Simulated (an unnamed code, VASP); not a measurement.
**In2Sb: VASP beside the unnamed code**

Contents of INCAR:

```
SYSTEM = In2Sb
ALGO = Fast
EDIFF = 1E-7
ENCUT = 520
GGA = PS
ISIF = 2
ISMEAR = 1
LASPH = .True.
LCHARG = .True.
LELF = .True.
LREAL = .False.
LVHAR = .True.
LWAVE = .False.
NBANDS = 40
NELM = 60
PREC = Accurate
SIGMA = 0.3
```

KPOINTS

```
k-points
0
Gamma
  12 12 6
  0 0 0
```

POSCAR

```
In2Sb
1.0
    5.3799042018      0.0000000000      0.0000000000
   -2.6899521009      4.6591337087      0.0000000000
    0.0000000000      0.0000000000      6.7225520000
In Sb
4 2
Direct
    0.6666666667      0.3333333333      0.2500000000
    0.3333333333      0.6666666667      0.7500000000
    0.0000000000      0.0000000000      0.5000000000
    0.0000000000      0.0000000000      0.0000000000
    0.6666666667      0.3333333333      0.7500000000
    0.3333333333      0.6666666667      0.2500000000
```

Input for the unnamed code:

```yaml
crystal:
  lattice:
    - [5.3799042018, 0.0, 0.0]
    - [-2.6899521009, 4.6591337087, 0.0]
    - [0.0, 0.0, 6.722552]
  atoms:
    - { symbol: In, position: [0.6666666667, 0.3333333333, 0.25] }
    - { symbol: In, position: [0.3333333333, 0.6666666667, 0.75] }
    - { symbol: In, position: [0.0, 0.0, 0.5] }
    - { symbol: In, position: [0.0, 0.0, 0.0] }
    - { symbol: Sb, position: [0.6666666667, 0.3333333333, 0.75] }
    - { symbol: Sb, position: [0.3333333333, 0.6666666667, 0.25] }
basis:
  ecutwfc: 420
kpoints:
  mp_grid: { grid: [12, 12, 6] }
hamiltonian:
  xc: pbesol
scf:
  occupations: { method: methfessel_paxton, width: 0.3 }
output:
  forces: true
  stress: true
  eigenvalues: true
```

Alike in both runs: task single point; functional PBEsol; k mesh 12 × 12 × 6; occupations methfessel-paxton of order 1, width 0.3 eV; no spin polarisation.

|  | VASP | unnamed code |
| --- | --- | --- |
| version | VASP 6.6.1 | unnamed code |
| potentials or method | VASP PAW PBE potentials, release 64 (In_d, Sb) | scalar-relativistic, plane waves, PAW |
| plane-wave cutoff (eV) | 520 | 420 |
| valence electrons in the cell | 62 | 82 |

```csv
,VASP,unnamed code,unnamed code less VASP
gap on the k mesh at the Fermi level (eV),none,none,-
pressure (GPa),-2.6,-2.6,+0.01
"traceless stress, the component that is largest in VASP (GPa)",-0.91,-0.89,+0.016
```

VASP's potentials were made for PBE, not for PBEsol. A gap of «none» marks a metal or a gap that the smearing closes. VASP's potentials hold 62 valence electrons a cell and the unnamed code's 82, so a difference there can come from the potentials and not from the codes.

Neither program's run includes spin-orbit coupling.

Cost of the runs:

- unnamed code: 13 s of wall time on 1 thread of a virtual AMD Turin (Zen 5), started by `dft run input.yaml --threads 1 --pin off --max-ram 2560MiB --backend cpu --events-out ev --progress --plain --runs-dir out`.

Each run was timed once on a shared host, so it is rough. A run may also have computed things that aren't shown. The unnamed code was a development build. These times show the scale of the cost.
